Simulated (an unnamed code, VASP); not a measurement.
One calculation of PbO2, two programs

```
Pb O
1.0
     5.02928    0.00000    0.00000
     0.00000    5.02928    0.00000
     0.00000    0.00000    3.44015
Pb O
2 4
Direct
  0.00000 0.00000 0.00000
  0.50000 0.50000 0.50000
  0.30752 0.30752 0.00000
  0.19248 0.80752 0.50000
  0.69248 0.69248 0.00000
  0.80752 0.19248 0.50000
```

Alike in both runs: functional PBE; dispersion D3(BJ); k mesh 8 × 8 × 10; occupations gaussian, width 0.01 eV; no spin polarisation.

The unnamed code relaxed the structure, and its values are those at the end. VASP's run is a single point on that final structure, the one shown.

|  | VASP | unnamed code |
| --- | --- | --- |
| version | VASP 6.6.1 | unnamed code |
| potentials or method | VASP PAW PBE potentials, release 64 (Pb_d, O) | scalar-relativistic, plane waves, PAW |
| plane-wave cutoff (eV) | 600 | 420 |
| valence electrons in the cell | 52 | 52 |

|  | VASP | unnamed code | unnamed code less VASP |
| --- | --- | --- | --- |
| gap on the k mesh at the Fermi level (eV) | 0.05 | 0.05 | -0.001 |
| least direct gap on the mesh (eV) | 0.07 | 0.08 | +0.012 |
| pressure (GPa) | 0.1 | 0.0 | -0.12 |
| rms of the force components (eV/Å) | 0.004 | 0.000 | -0.0039 |

Neither program's run includes spin-orbit coupling.

Run times:

- unnamed code: 151 s of wall time on 1 thread of an Arm Neoverse V1, started by `dft run input.yaml --threads 1 --pin off --max-ram 3072MiB --backend cpu --events-out ev --progress --plain --runs-dir out`.

Each run was timed once on a shared host, so it is rough. The unnamed code's time covers its whole relaxation, of 9 steps. The unnamed code was a development build.
